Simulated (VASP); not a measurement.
Here is a VASP 6.6.1 calculation.

INCAR

```
PREC = Accurate
ENCUT = 600
EDIFF = 1E-7
ISMEAR = 0
SIGMA = 0.2
LREAL = False
LASPH = True
NELM = 120
ALGO = Normal
ISIF = 3
LWAVE = False
LCHARG = False
GGA = PE
IBRION = 2
NSW = 36
EDIFFG = -0.08
GGA_COMPAT = False
NELMIN = 4
```

Contents of KPOINTS:

```
Automatic mesh
0
Gamma
  4 4 4
```

The input POSCAR:

```
Mg3ZrN
1.0
    4.0705090700      0.0000000000      0.0000000000
    0.0000000000      4.0705090700      0.0000000000
    0.0000000000      0.0000000000      4.0705090700
Mg Zr N
3 1 1
Direct
    0.0000000000      0.5000000000      0.5000000000
    0.5000000000      0.0000000000      0.5000000000
    0.5000000000      0.5000000000      0.0000000000
    0.0000000000      0.0000000000      0.0000000000
    0.5000000000      0.5000000000      0.5000000000
```

Potentials or basis: VASP PAW PBE potentials, release 64 (Mg, Zr_sv, N).

Run with:

```sh
$ cat potpaw_PBE.64/Mg/POTCAR potpaw_PBE.64/Zr_sv/POTCAR potpaw_PBE.64/N/POTCAR > POTCAR
$ mpirun -np 1 vasp_std > vasp.out
```

(1) Predict the relaxed cell.

(2) Estimate the relaxed volume.

(3) Estimate the space group after relaxing (to 0.1 Å).

Answers

(1) a = 4.438 Å, b = 4.438 Å, c = 4.438 Å, α = 90.00°, β = 90.00°, γ = 90.00°.

(2) 17.49 Å³/atom.

(3) Pm-3m (No. 221).

Caveat: the k points lie up to 0.35 Å⁻¹ apart in the final cell, too coarse for converged energies and pressures of a metal; the volume moved by over 15 % at a fixed basis, so the end points are rough.

Timing: the PBE cell relaxation behind this (5 atoms in its input) took 62 s on one MPI rank of Intel Xeon 8481C. The host was shared with other jobs, which can slow a run.
